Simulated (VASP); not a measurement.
# ScRu3 (R3) in VASP: single point with PBE

Aim: the single point of ScRu3 with PBE.

Everything below comes from runs of VASP 6.6.1. Logs are shortened: lines on timing, memory, paths and dates and some standing lists are left out, and cuts for length are marked.

**1. The cell of the first run**

The typed cell holds 8 atoms: a = 5.004 Å, b = 5.004 Å, c = 5.004 Å, α = 93.87°, β = 93.87°, γ = 93.87°.

**2. Single point, PBE**

INCAR

```
PREC = Accurate
ENCUT = 520
EDIFF = 1E-6
ISMEAR = 0
SIGMA = 0.1
LREAL = F
LASPH = T
NELM = 60
ALGO = Fast
ISIF = 2
LWAVE = F
LCHARG = F
GGA = PE
NBANDS = 63
```

KPOINTS

```
Automatic mesh
0
Gamma
  6 6 6
```

POSCAR

```
ScRu3
1.0
    3.6555732401      2.1105461942      2.6870537317
   -3.6555732401      2.1105461942      2.6870537317
    0.0000000000     -4.2210923885      2.6870537317
Sc Ru
2 6
Direct
    0.8639111264      0.8639111264      0.8639111264
    0.5117604390      0.5117604390      0.5117604390
    0.3664984822      0.8167042266      0.0551589236
    0.0551589236      0.3664984822      0.8167042266
    0.5601389374      0.3217568622      0.0092555987
    0.0092555987      0.5601389374      0.3217568622
    0.3217568622      0.0092555987      0.5601389374
    0.8167042266      0.0551589236      0.3664984822
```

Potentials or basis: VASP PAW PBE potentials, release 64 (Sc_sv, Ru_pv).

Command:

```bash
$ cat potpaw_PBE.64/Sc_sv/POTCAR potpaw_PBE.64/Ru_pv/POTCAR > POTCAR
$ mpirun -np 1 vasp_std > vasp.out
```

OUTCAR:

```text
PREC = Accurate
   ENCUT = 520
   EDIFF = 1E-6
   ISMEAR = 0
   LREAL = F
   LASPH = T
   NELM = 60
   ISIF = 2
   GGA = PE

 ion  position               nearest neighbor table
   1  0.864  0.864  0.864-   4 2.66   3 2.66   8 2.66   4 2.73   3 2.73   8 2.73   2 2.84   5 2.91
                             7 2.91   6 2.91   5 3.17   7 3.17   6 3.17
   2  0.512  0.512  0.512-   7 2.66   6 2.66   5 2.66   7 2.73   6 2.73   5 2.73   1 2.84   8 2.91
                             4 2.91   3 2.91   8 3.18   4 3.18   3 3.18
   3  0.366  0.817  0.055-   6 2.62   1 2.66   7 2.67   5 2.68   7 2.72   5 2.72   1 2.73   4 2.80
                             8 2.80   2 2.91   2 3.18
   4  0.055  0.366  0.817-   7 2.62   1 2.66   5 2.67   6 2.68   5 2.72   6 2.72   1 2.73   3 2.80
                             8 2.80   2 2.91   2 3.18
   5  0.560  0.322  0.009-   8 2.62   2 2.66   4 2.67   3 2.68   4 2.72   3 2.72   2 2.73   6 2.80
                             7 2.80   1 2.91   1 3.17
   6  0.009  0.560  0.322-   3 2.62   2 2.66   8 2.67   4 2.68   8 2.72   4 2.72   2 2.73   7 2.80
                             5 2.80   1 2.91   1 3.17
   7  0.322  0.009  0.560-   4 2.62   2 2.66   3 2.67   8 2.68   3 2.72   8 2.72   2 2.73   6 2.80
                             5 2.80   1 2.91   1 3.17
   8  0.817  0.055  0.366-   5 2.62   1 2.66   6 2.67   7 2.68   6 2.72   7 2.72   1 2.73   3 2.80
                             4 2.80   2 2.91   2 3.18

  LATTYP: Found a trigonal (rhomboedric) cell.
 ALAT       =     5.0037864372
 COS(alpha) =    -0.0674399273

  Lattice vectors:

 A1 = (   3.6555732401,   2.1105461942,   2.6870537317)
 A2 = (  -3.6555732401,   2.1105461942,   2.6870537317)
 A3 = (   0.0000000000,  -4.2210923885,   2.6870537317)

Analysis of symmetry for initial positions (statically):
=====================================================================
 Subroutine PRICEL returns:
 Original cell was already a primitive cell.

 Routine SETGRP: Setting up the symmetry group for a
 trigonal (rhombohedral) supercell.

 Subroutine GETGRP returns: Found  3 space group operations
 (whereof  3 operations were pure point group operations)
 out of a pool of 12 trial point group operations.

The static configuration has the point symmetry C_3 .

Analysis of symmetry for dynamics (positions and initial velocities):
=====================================================================
 Subroutine PRICEL returns:
 Original cell was already a primitive cell.

 Routine SETGRP: Setting up the symmetry group for a
 trigonal (rhombohedral) supercell.

 Subroutine GETGRP returns: Found  3 space group operations
 (whereof  3 operations were pure point group operations)
 out of a pool of 12 trial point group operations.

The dynamic configuration has the point symmetry C_3 .

 Subroutine INISYM returns: Found  3 space group operations
 (whereof  3 operations are pure point group operations),
 and found     1 'primitive' translations

----------------------------------------------------------------------------------------

                                     Primitive cell

  volume of cell :     124.3878

  direct lattice vectors                    reciprocal lattice vectors
     3.655573240  2.110546194  2.687053732     0.136777454  0.078968500  0.124051607
    -3.655573240  2.110546194  2.687053732    -0.136777454  0.078968500  0.124051607
     0.000000000 -4.221092388  2.687053732     0.000000000 -0.157937000  0.124051607

  length of vectors
     5.003786437  5.003786437  5.003786437     0.200830518  0.200830518  0.200830518

  position of ions in fractional coordinates (direct lattice)
     0.863911126  0.863911126  0.863911126
     0.511760439  0.511760439  0.511760439
     0.366498482  0.816704227  0.055158924
     0.055158924  0.366498482  0.816704227
     0.560138937  0.321756862  0.009255599
     0.009255599  0.560138937  0.321756862
     0.321756862  0.009255599  0.560138937
     0.816704227  0.055158924  0.366498482

  ion indices of the primitive-cell ions
   primitive index   ion index
                 1           1
                 2           2
                 3           3
                 4           4
                 5           5
                 6           6
                 7           7
                 8           8

----------------------------------------------------------------------------------------

 KPOINTS: Automatic mesh

Automatic generation of k-mesh.
 Grid dimensions read from file:
 generate k-points for:    6    6    6

 Generating k-lattice:

  Cartesian coordinates                     Fractional coordinates (reciprocal lattice)
     0.022796242  0.013161417  0.020675268     0.166666667 -0.000000000 -0.000000000
    -0.022796242  0.013161417  0.020675268    -0.000000000  0.166666667 -0.000000000
     0.000000000 -0.026322833  0.020675268     0.000000000  0.000000000  0.166666667

  Length of vectors
     0.033471753  0.033471753  0.033471753

  Shift w.r.t. Gamma in fractional coordinates (k-lattice)
     0.000000000  0.000000000  0.000000000

 Subroutine IBZKPT returns following result:
 ===========================================

 Found     40 irreducible k-points:

 Following reciprocal coordinates:
            Coordinates               Weight
  0.000000  0.000000  0.000000      1.000000
  0.166667  0.000000  0.000000      6.000000
  0.333333 -0.000000 -0.000000      6.000000
  0.500000  0.000000  0.000000      3.000000
  0.166667  0.166667  0.000000      6.000000
  0.333333  0.166667  0.000000      6.000000
[... 16 lines left out ...]
  0.333333  0.333333  0.166667      6.000000
  0.500000  0.333333  0.166667      6.000000
 [... further k-points ...]
   k-points           NKPTS =     40   k-points in BZ     NKDIM =     40   number of bands    NBANDS=     63
   number of dos      NEDOS =    301   number of ions     NIONS =      8
   total plane-waves  NPLWV =  64000
   dimension x,y,z NGX =    40 NGY =   40 NGZ =   40
   dimension x,y,z NGXF=    80 NGYF=   80 NGZF=   80
   ions per type =               2   6
   NGX,Y,Z   is equivalent  to a cutoff of  13.29, 13.29, 13.29 a.u.
   NGXF,Y,Z  is equivalent  to a cutoff of  26.58, 26.58, 26.58 a.u.
 SYSTEM =  unknown system
   PREC   = accura    normal or accurate (medium, high low for compatibility)
   ISTART =      0    job   : 0-new  1-cont  2-samecut
   ICHARG =      2    charge: 1-file 2-atom 10-const
   ISPIN  =      1    spin polarized calculation?
   LNONCOLLINEAR =      F non collinear calculations
   LSORBIT =      F    spin-orbit coupling
   LASPH  =      T    aspherical Exc in radial PAW
   ENCUT  =  520.0 eV  38.22 Ry    6.18 a.u.   9.30  9.30  9.30*2*pi/ulx,y,z
   NELM   =     60;   NELMIN=  2; NELMDL= -5     # of ELM steps
   EDIFF  = 0.1E-05   stopping-criterion for ELM
   LREAL  =      F    real-space projection
   EDIFFG = 0.1E-04   stopping-criterion for IOM
   NSW    =      0    number of steps for IOM
   IBRION =     -1    ionic relax: 0-MD 1-quasi-New 2-CG
   NFREE  =      0    steps in history (QN), initial steepest desc. (CG)
   ISIF   =      2    stress and relaxation
   ISYM   =      2    0-nonsym 1-usesym 2-fastsym
   POTIM  = 0.5000    time-step for ionic-motion
   TEBEG  =    0.0;   TEEND  =   0.0 temperature during run
   PSTRESS=    0.0 pullay stress
   NELECT =     106.0000    total number of electrons
   NUPDOWN=      -1.0000    fix difference up-down
   EMIN   =  10.00;   EMAX   =-10.00  energy-range for DOS
   EFERMI =   0.00;   METHOD = LEGACY
   ISMEAR =     0;   SIGMA  =   0.10  broadening in eV -4-tet -1-fermi 0-gaus
   EFERMI_NEDOS =   21; number of points for ismear=-14 and -15
   IALGO  =     68    algorithm
   IMIX   =      4    mixing-type and parameters
     AMIX     =   0.40;   BMIX     =  1.00
     AMIX_MAG =   1.60;   BMIX_MAG =  1.00
  volume/ion in A,a.u.               =      15.55       104.93
  Fermi-wavevector in a.u.,A,eV,Ry     =   1.552092  2.933029 32.776294  2.408990
  Thomas-Fermi vector in A             =   2.656517
   LORBIT       =      0    0 simple, 1 ext, 2 COOP (PROOUT), +10 PAW based schemes
   GGA     = PE    functional components
   LHFCALC =     F    Hartree Fock is set to
   AEXX    =    0.0000 exact exchange contribution
   IVDW    =     0    specifies the selected vdW correction
   LEPSILON=     F    determine dielectric tensor
   LRPA    =     F    only Hartree local field effects (RPA)
 non-spin polarized calculation
 RMM-DIIS sequential band-by-band and
 Gauss-broadening in eV      SIGMA  =   0.10
  energy-cutoff  :      520.00
  volume of cell :      124.39
 maximum number of plane-waves:      3373
 NGX is ok and might be reduce to    40
   NGX = 19   NGY = 19   NGZ = 19

 number of electron     106.0000019 magnetization

 Free energy of the ion-electron system (eV)
  ---------------------------------------------------
  ext. energy  EPLUGINS =         0.00000000
  ---------------------------------------------------
  free energy    TOTEN  =       -67.78252987 eV

  energy without entropy =      -67.74054134  energy(sigma->0) =      -67.76153561

 E-fermi :   9.6767     XC(G=0): -12.8803

 val. band max:        9.6709462698   @ k =   0.1667   0.0000   0.0000
 cond. band min:       9.6801966104   @ k =  -0.1667   0.1667   0.1667
 fundamental gap:      0.0092503406
 Fermi energy:         9.6766751893

 k-point     1 :       0.0000    0.0000    0.0000
  band No.  band energies     occupation
      1     -39.1365      2.00000
      2     -39.0865      2.00000
      3     -33.3305      2.00000
      4     -33.3305      2.00000
      5     -33.1710      2.00000
      6     -33.1710      2.00000
[... 55 lines left out ...]
     62      11.7469      0.00000
     63      12.6135      0.00000

 k-point     2 :       0.1667    0.0000    0.0000
  band No.  band energies     occupation
      1     -39.1374      2.00000
      2     -39.0867      2.00000
      3     -33.3310      2.00000
      4     -33.3277      2.00000
      5     -33.1754      2.00000
      6     -33.1532      2.00000
[... 55 lines left out ...]
     62      11.8202      0.00000
     63      12.4088      0.00000

 k-point     3 :       0.3333   -0.0000   -0.0000
  band No.  band energies     occupation
      1     -39.1393      2.00000
      2     -39.0869      2.00000
      3     -33.3305      2.00000
      4     -33.3213      2.00000
      5     -33.1838      2.00000
      6     -33.1444      2.00000
[... 1375 lines left out ...]
     62      11.1874      0.00000
     63      12.1336      0.00000

 k-point    24 :       0.5000    0.3333    0.1667
  band No.  band energies     occupation
      1     -39.1423      2.00000
      2     -39.0892      2.00000
      3     -33.2833      2.00000
      4     -33.2523      2.00000
      5     -33.2111      2.00000
      6     -33.1416      2.00000
[... 55 lines left out ...]
     62      11.4662      0.00000
     63      12.6814      0.00000

 [... further k-points ...]

------------------------ aborting loop because EDIFF is reached ----------------------------------------

  FORCE on cell =-STRESS in cart. coord.  units (eV):
  Direction    XX          YY          ZZ          XY          YZ          ZX
  --------------------------------------------------------------------------------------
  -------------------------------------------------------------------------------------
  Total        0.2524939      0.2524939      0.2788878      0.0000006     -0.0000000      0.0000000
  in kB        3.2522472      3.2522472      3.5922130      0.0000077     -0.0000000      0.0000000
  external PRESSURE =       3.3655691 kB  Pullay stress =       0.0000000 kB

 VOLUME and BASIS-vectors are now :
 -----------------------------------------------------------------------------
  energy-cutoff  :      520.00
  volume of cell :      124.39
      direct lattice vectors                 reciprocal lattice vectors
     3.655573240  2.110546194  2.687053732     0.136777454  0.078968500  0.124051607
    -3.655573240  2.110546194  2.687053732    -0.136777454  0.078968500  0.124051607
     0.000000000 -4.221092388  2.687053732     0.000000000 -0.157937000  0.124051607

 POSITION                                       TOTAL-FORCE (eV/Angst)
 -----------------------------------------------------------------------------------
      0.00000     -0.00000      6.96413        -0.000000      0.000000     -0.014738
      0.00000     -0.00000      4.12538        -0.000000     -0.000000      0.013045
     -1.64576      2.26437      3.32754         0.007063     -0.014902     -0.001917
     -1.13812     -2.55746      3.32754         0.009374      0.013568     -0.001917
      0.87142      1.82221      2.39457         0.010168     -0.005164      0.002481
     -2.01379     -0.15643      2.39457        -0.000612      0.011388      0.002481
      1.14237     -1.66578      2.39457        -0.009556     -0.006224      0.002481
      2.78388      0.29308      3.32754        -0.016437      0.001334     -0.001917
 -----------------------------------------------------------------------------------
    total drift:                               -0.000000      0.000000      0.000076

  FREE ENERGIE OF THE ION-ELECTRON SYSTEM (eV)
  ---------------------------------------------------
  free  energy   TOTEN  =       -67.7825298741 eV

  energy  without entropy=      -67.7405413398  energy(sigma->0) =      -67.76153561
```

It took 5.4 min on 1 thread of Intel Xeon 6975P-C (Granite Rapids), shared host; peak memory 0.38 GiB.

What came out:

* Free energy: -67.7825 eV
* Pressure: 0.3 GPa
* Largest force: 0.017 eV/Å
* Band gap on the k mesh: zero (bands 53 and 54 overlap by 0.67 eV)

Forces in eV/Å, atoms in the order of the input:
```
Sc   0.000  0.000 -0.015
Sc   0.000  0.000  0.013
Ru   0.007 -0.015 -0.002
Ru   0.009  0.014 -0.002
Ru   0.010 -0.005  0.002
Ru  -0.001  0.011  0.002
Ru  -0.010 -0.006  0.002
Ru  -0.016  0.001 -0.002
```
